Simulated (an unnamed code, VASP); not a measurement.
## One calculation of Ta2SiI2O, two programs

```
Ta Si I O
1.0
     4.10119    0.00000    0.00000
     0.00000    4.10119    0.00000
     0.00000    0.00000    8.88112
Ta Si I O
2 1 2 1
Direct
  0.50000 0.00000 0.94589
  0.00000 0.50000 0.94589
  0.50000 0.50000 0.12251
  0.50000 0.50000 0.69119
  0.00000 0.00000 0.40522
  0.00000 0.00000 0.88929
```

Alike in both runs: functional PBE; k mesh 8 × 8 × 4; occupations gaussian, width 0.1 eV; no spin polarisation.

The unnamed code relaxed the structure, and its values are those at the end. VASP's run is a single point on that final structure, the one shown.

|  | VASP | unnamed code |
| --- | --- | --- |
| version | VASP 6.6.1 | unnamed code |
| potentials or method | VASP PAW PBE potentials, release 64 (Ta_pv, Si, I, O) | scalar-relativistic, plane waves, PAW |
| plane-wave cutoff (eV) | 520 | 420 |
| valence electrons in the cell | 46 | 70 |

The unnamed code gave:

```
gap on the k mesh at the Fermi level (eV) : none
pressure (GPa)                            : 0.0
rms of the force components (eV/Å)        : 0.000
```

Task: Which values does VASP return?

Result: gap on the k mesh at the Fermi level (eV): none; pressure (GPa): 0.1; rms of the force components (eV/Å): 0.005.

A gap of «none» marks a metal or a gap that the smearing closes. With one functional, cell and mesh, what is left measures potentials, basis and numerics. VASP's potentials hold 46 valence electrons a cell and the unnamed code's 70, so a difference there can come from the potentials and not from the codes.

Neither program's run includes spin-orbit coupling.

Cost of the runs:

- unnamed code: 59 s of wall time on 3 threads of an Intel Xeon at 2.7 GHz, started by `dft run input.yaml --threads 3 --pin off --max-ram 7680MiB --backend cpu --events-out ev --progress --plain --runs-dir out`.

Each time is that of a single run on a host shared with other jobs, which can slow it. The unnamed code's time covers its whole relaxation, of 6 steps. The unnamed code was a development build. These times show the scale of the cost.
